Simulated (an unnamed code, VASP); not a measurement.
## One calculation of ZnCd2Te2S, two programs

```xyz
6
Lattice="5.8772 0.0000 0.0000 0.0000 5.8772 0.0000 0.0000 0.0000 4.3619" Properties=species:S:1:pos:R:3 pbc="T T T"
Zn    2.9386    2.9386    0.0000
Cd    2.9386    0.0000    2.1809
Cd    0.0000    2.9386    2.1809
Te    2.9386    0.0000    0.0000
Te    0.0000    2.9386    0.0000
S     0.0000    0.0000    2.1809
```

Alike in both runs: task relaxation of cell and atoms; functional PBE; k mesh 4 × 4 × 4; occupations gaussian, width 0.1 eV; no spin polarisation.

|  | VASP | unnamed code |
| --- | --- | --- |
| version | VASP 6.6.1 | unnamed code |
| potentials or method | VASP PAW PBE potentials, release 64 (Zn, Cd, Te, S) | scalar-relativistic, plane waves, PAW |
| plane-wave cutoff (eV) | 600 | 420 |
| valence electrons in the cell | 54 | 90 |

|  | VASP | unnamed code | unnamed code less VASP |
| --- | --- | --- | --- |
| gap on the k mesh at the Fermi level, each at its own relaxed structure (eV) | none | none | - |
| relaxed volume (Å³/atom) | 29.19 | 29.13 | -0.056 |
| relaxed length of the cell vector where the two differ most in proportion (Å) | 6.103 | 6.078 | -0.0253 |

A gap of «none» marks a metal or a gap that the smearing closes. VASP's potentials hold 54 valence electrons a cell and the unnamed code's 90, so a difference there can come from the potentials and not from the codes.

The k mesh is coarse, so the values compare programs but aren't converged. Spin-orbit coupling is off throughout. Noted on VASP's run: the volume moved by over 15 %.

Cost of the runs:

- unnamed code: 6.2 min of wall time on 1 thread of an Intel Xeon at 2.5 GHz (Skylake/Cascade Lake), started by `dft run input.yaml --threads 1 --pin off --max-ram 2560MiB --backend cpu --events-out ev --progress --plain --runs-dir out`.

Each run was timed once on a shared host, so it is rough. The unnamed code's time covers its whole relaxation, of 14 steps. The unnamed code was a development build.
